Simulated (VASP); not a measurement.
# WSeS in VASP: notebook, part 3 of 3

VASP 6.6.1.

### Step 4. Single point, PBEsol

Input file INCAR:

```
SYSTEM = WSeS
  PREC = Accurate
  ENCUT = 400
  EDIFF = 1E-6
  ISMEAR = -1
  SIGMA = 0.02
  LREAL = .False.
  LASPH = .True.
  NELM = 120
  ALGO = Normal
  ISIF = 2
  LWAVE = .False.
  LCHARG = .True.
  LDIPOL = .True.
  IDIPOL = 3
  DIPOL = 0.5 0.5 0.295
  GGA = PS
  LELF = .True.
  LVHAR = .True.
  LVACPOTAV = .True.
  NBANDS = 20
  GGA_COMPAT = .False.
  NELMDL = -8
```

Input file KPOINTS:

```
regular mesh
0
Gamma
  6 6 1
  0 0 0
```

Input file POSCAR:

```
WSeS
1.0
    3.2628297587      0.0000000000      0.0000000000
   -1.6314148794      2.8256934593      0.0000000000
    0.0000000000      0.0000000000     30.5333788144
W S Se
1 1 1
Direct
    0.0000000000      0.0000000000      0.2971836955
    0.3333333333      0.6666666667      0.3465573520
    0.6666666667      0.3333333333      0.2405371113
```

Potentials or basis: VASP PAW PBE potentials, release 64 (W_sv, S, Se).

Launch:

```console
$ cat potpaw_PBE.64/W_sv/POTCAR potpaw_PBE.64/S/POTCAR potpaw_PBE.64/Se/POTCAR > POTCAR
$ mpirun -np 1 vasp_std > vasp.out
```

OUTCAR:

```text
SYSTEM = WSeS
   PREC = Accurate
   ENCUT = 400
   EDIFF = 1E-6
   ISMEAR = -1
   LREAL = .False.
   LASPH = .True.
   NELM = 120
   ISIF = 2
   GGA = PS
   NELMDL = -8

 ion  position               nearest neighbor table
   1  0.000  0.000  0.297-   2 2.41   2 2.41   2 2.41   3 2.56   3 2.56   3 2.56
   2  0.333  0.667  0.347-   1 2.41   1 2.41   1 2.41
   3  0.667  0.333  0.241-   1 2.56   1 2.56   1 2.56

  LATTYP: Found a hexagonal cell.
 ALAT       =     3.2628297587
 C/A-ratio  =     9.3579441995

  Lattice vectors:

 A1 = (   3.2628297587,   0.0000000000,   0.0000000000)
 A2 = (  -1.6314148794,   2.8256934593,   0.0000000000)
 A3 = (   0.0000000000,   0.0000000000,  30.5333788144)

Analysis of symmetry for initial positions (statically):
=====================================================================
 Subroutine PRICEL returns:
 Original cell was already a primitive cell.

 Routine SETGRP: Setting up the symmetry group for a
 hexagonal supercell.

[... 148 lines left out ...]
  free energy    TOTEN  =       -23.39710166 eV

  energy without entropy =      -23.39688832  energy(sigma->0) =      -23.39699499

 E-fermi :  -2.2499     XC(G=0):  -2.5907

 val. band max:       -2.3477756961   @ k =   0.0000   0.0000   0.0000
 cond. band min:      -2.1299958181   @ k =   0.1667   0.1667   0.0000
 fundamental gap:      0.2177798780
 Fermi energy:        -2.2499218746

 k-point     1 :       0.0000    0.0000    0.0000
  band No.  band energies     occupation
      1     -77.1479      2.00000
      2     -41.3095      2.00000
      3     -41.3095      2.00000
      4     -41.2745      2.00000
      5     -17.7409      2.00000
      6     -16.3420      2.00000
[... 150 lines left out ...]
     19       5.4012      0.00000
     20       5.6994      0.00000

------------------------ aborting loop because EDIFF is reached ----------------------------------------

  FORCE on cell =-STRESS in cart. coord.  units (eV):
  Direction    XX          YY          ZZ          XY          YZ          ZX
  --------------------------------------------------------------------------------------
  -------------------------------------------------------------------------------------
  Total       -1.0755176     -1.0755176     -0.2981323      0.0000000     -0.0000000      0.0000000
  in kB       -6.1211605     -6.1211605     -1.6967790      0.0000000     -0.0000000      0.0000000
  external PRESSURE =      -4.6463667 kB  Pullay stress =       0.0000000 kB

 VOLUME and BASIS-vectors are now :
 -----------------------------------------------------------------------------
  energy-cutoff  :      400.00
  volume of cell :      281.51
      direct lattice vectors                 reciprocal lattice vectors
     3.262829759  0.000000000  0.000000000     0.306482432  0.176947715  0.000000000
    -1.631414879  2.825693459  0.000000000     0.000000000  0.353895429  0.000000000
     0.000000000  0.000000000 30.533378814     0.000000000  0.000000000  0.032751043

 POSITION                                       TOTAL-FORCE (eV/Angst)
 -----------------------------------------------------------------------------------
      0.00000      0.00000      9.07402        -0.000000      0.000000     -0.120377
     -0.00000      1.88380     10.58157        -0.000000     -0.000000     -0.019824
      1.63141      0.94190      7.34441         0.000000      0.000000      0.140202
 -----------------------------------------------------------------------------------
    total drift:                                0.000000      0.000000      0.000821

  FREE ENERGIE OF THE ION-ELECTRON SYSTEM (eV)
  ---------------------------------------------------
  free  energy   TOTEN  =       -23.3971016584 eV

  energy  without entropy=      -23.3968883235  energy(sigma->0) =      -23.39699499

 vacuum level on the upper side and lower side of the slab         2.642         2.113
```

OSZICAR:

```text
N       E                     dE             d eps       ncg     rms          rms(c)
DAV:   1     0.156713358099E+03    0.15671E+03   -0.11690E+04   336   0.802E+02
DAV:   2    -0.760406504627E+01   -0.16432E+03   -0.15960E+03   388   0.200E+02
DAV:   3    -0.243820764120E+02   -0.16778E+02   -0.16684E+02   380   0.630E+01
[... 19 lines left out ...]
DAV:  23    -0.233970901224E+02   -0.61765E-05   -0.16748E-07   280   0.125E-03    0.400E-04
DAV:  24    -0.233970975148E+02   -0.73923E-05   -0.21020E-07   264   0.119E-03    0.341E-04
DAV:  25    -0.233970992214E+02   -0.17067E-05   -0.19424E-08   240   0.501E-04    0.388E-04
DAV:  26    -0.233971011435E+02   -0.19220E-05   -0.43375E-08   256   0.525E-04    0.154E-04
DAV:  27    -0.233971016584E+02   -0.51490E-06   -0.45875E-09   240   0.270E-04
   1 F= -.23397102E+02 E0= -.23396995E+02  d E =-.213335E-03
```

stdout:

```text
POSCAR found type information on POSCAR W S Se
 POSCAR found :  3 types and       3 ions
 scaLAPACK will be used
 -----------------------------------------------------------------------------
|                                                                             |
[... 23 lines left out ...]
|     field-free region was found. Please increase the size of  your cell     |
|     in the dimension of the dipole correction to obtain accurate            |
|     workfunction values.                                                    |
|                                                                             |
 -----------------------------------------------------------------------------
```

Wall time 94 s (1 thread of Intel Xeon (Emerald Rapids), shared host); peak memory 0.33 GiB.

What came out:

```yaml
Free_energy: -23.3971 eV
Largest_force: 0.140 eV/Å
Band_gap_on_the_k_mesh: zero (bands 13 and 14 overlap by 0.57 eV)
```

Forces on the atoms (eV/Å):
```
W    0.000  0.000 -0.120
S    0.000  0.000 -0.020
Se   0.000  0.000  0.140
```

Levels at points of the mesh, in eV from the Fermi level:
```
           k point  band 9  band 10  band 11  band 12  band 13  band 14  band 15  band 16  band 17  band 18
(0.00, 0.00, 0.00)   -4.02    -3.28    -0.83    -0.82    -0.82    -0.10    -0.10     3.52     3.52     3.77
(0.50, 0.00, 0.00)   -4.97    -4.16    -3.21    -2.09    -1.70     1.42     2.02     3.57     3.73     4.51
```

Caveat: the k points lie up to 0.37 Å⁻¹ apart, too coarse for converged energies and pressures of a metal; the PAW data sets were made with another functional, which shifts forces and pressure a little; spin-orbit coupling is left out, which moves the levels of the heavy elements.

### Step 5. Single point, PBEsol

Input file INCAR:

```
ALGO = Normal
DIPOL = 0.5 0.5 0.295
EDIFF = 1E-6
ENCUT = 400
GGA = PS
GGA_COMPAT = F
IDIPOL = 3
ISIF = 2
ISMEAR = -1
LASPH = T
LCHARG = F
LDIPOL = T
LREAL = F
LWAVE = F
NBANDS = 20
NELM = 120
NELMDL = -8
PREC = Accurate
SIGMA = 0.02
```

Input file KPOINTS:

```
k-points
0
Gamma
  6 6 1
```

POSCAR is that of step 4.

Launch:

```console
$ cat potpaw_PBE.64/W_sv/POTCAR potpaw_PBE.64/S/POTCAR potpaw_PBE.64/Se/POTCAR > POTCAR
$ mpirun -np 1 vasp_std > vasp.out
```

Run time: 48 s. Hardware: 1 thread of Intel Xeon 8481C, shared host; peak memory 0.33 GiB.

It converged, with:

```yaml
Free_energy: -23.3971 eV
Largest_force: 0.140 eV/Å
Band_gap_on_the_k_mesh: zero (bands 13 and 14 overlap by 0.57 eV)
```

Forces on the atoms (eV/Å):
```
W    0.000  0.000 -0.120
S    0.000  0.000 -0.020
Se   0.000  0.000  0.140
```

Levels at points of the mesh, in eV from the Fermi level:
| k point | band 9 | band 10 | band 11 | band 12 | band 13 | band 14 | band 15 | band 16 | band 17 | band 18 |
| --- | --- | --- | --- | --- | --- | --- | --- | --- | --- | --- |
| (0.00, 0.00, 0.00) | -4.02 | -3.28 | -0.83 | -0.82 | -0.82 | -0.10 | -0.10 | 3.52 | 3.52 | 3.77 |
| (0.50, 0.00, 0.00) | -4.97 | -4.16 | -3.21 | -2.09 | -1.70 | 1.42 | 2.02 | 3.57 | 3.73 | 4.51 |

Caveat: the k points lie up to 0.37 Å⁻¹ apart, too coarse for converged energies and pressures of a metal; the PAW data sets were made with another functional, which shifts forces and pressure a little; spin-orbit coupling is left out, which moves the levels of the heavy elements.

### Step 6. Summary

| smearing | gap on the mesh (eV) | largest force (eV/Å) |
| --- | --- | --- |
| methfessel-paxton 0.5 eV | none | 0.06 |
| fermi-dirac 0.5 eV | none | 0.20 |
| fermi-dirac 0.02 eV | none | 0.14 |

Alike in all rows: task single point; level PBEsol; potentials or basis VASP PAW PBE potentials, release 64 (W_sv, S, Se); no spin polarisation; cell as given; k mesh 6 × 6 × 1; cutoff (eV) 400.

Caveats: all runs use coarse meshes; the PAW data sets were made with another functional, which shifts forces and pressure a little; spin-orbit coupling is left out, which moves the levels of the heavy elements; so wide a smearing shifts energies and pressures (at least some runs).

Total energies depend on the potentials used, so only differences within one code and one set of settings carry meaning.

The gap in the log of VASP goes by the Fermi energy; the results here count the filled bands.